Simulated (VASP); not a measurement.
Runs of VASP 6.6.1 on Re. Symmetry: Pm-3m, No. 221, cubic system. Conventional cell: a = 2.580 Å, b = 2.580 Å, c = 2.580 Å, α = 90.00°, β = 90.00°, γ = 90.00°. Within 3.4 Å of Re (site symmetry m-3m) lie 6 Re at 2.58 Å. This isn't the form of Re at room conditions, which is hcp.

```csv
task,level,potentials or basis,spin,cutoff (eV),gap on the mesh (eV),pressure (GPa)
electric field gradients,r2SCAN,"VASP PAW PBE potentials, release 64 (Re)",off,580,none,-5.7
electric field gradients,LDA,"VASP PAW LDA potentials, release 64 (Re)",off,520,none,-12.7
electric field gradients,PBE,"VASP PAW PBE potentials, release 64 (Re)","non-collinear, zero start, SOC",520,-,-0.3
single point,r2SCAN,"VASP PAW PBE potentials, release 64 (Re)",off,660,none,(a)
electric field gradients,PBEsol,"VASP PAW PBE potentials, release 64 (Re)",off,520,none,(b)
```

Alike in all rows: cell as given; k mesh 12 × 12 × 12; smearing fermi-dirac 0.08 eV.

Problem. Fill in the values left out.

Solution. (a) -5.6; (b) -8.9.

Caveats: the cell stands under tension (at least some runs); spin-orbit coupling is left out, which moves the levels of the heavy elements (at least some runs); the PAW data sets were made with another functional, which shifts forces and pressure a little (at least some runs).

A k mesh can miss the band edges, and rows without SOC leave out spin-orbit coupling on Re.

A gap of «none» marks levels without a gap at the run's occupations.

Timing: 5 timed runs behind this took 9.7 to 93 s of wall time each (median 40 s), on one MPI rank of various AMD EPYC and Intel Xeon processors. Among them: r2SCAN single point, 40 s. Launch command of the longest: `mpirun -np 1 vasp_std > vasp.out`. The hosts were shared, so the times are rough.
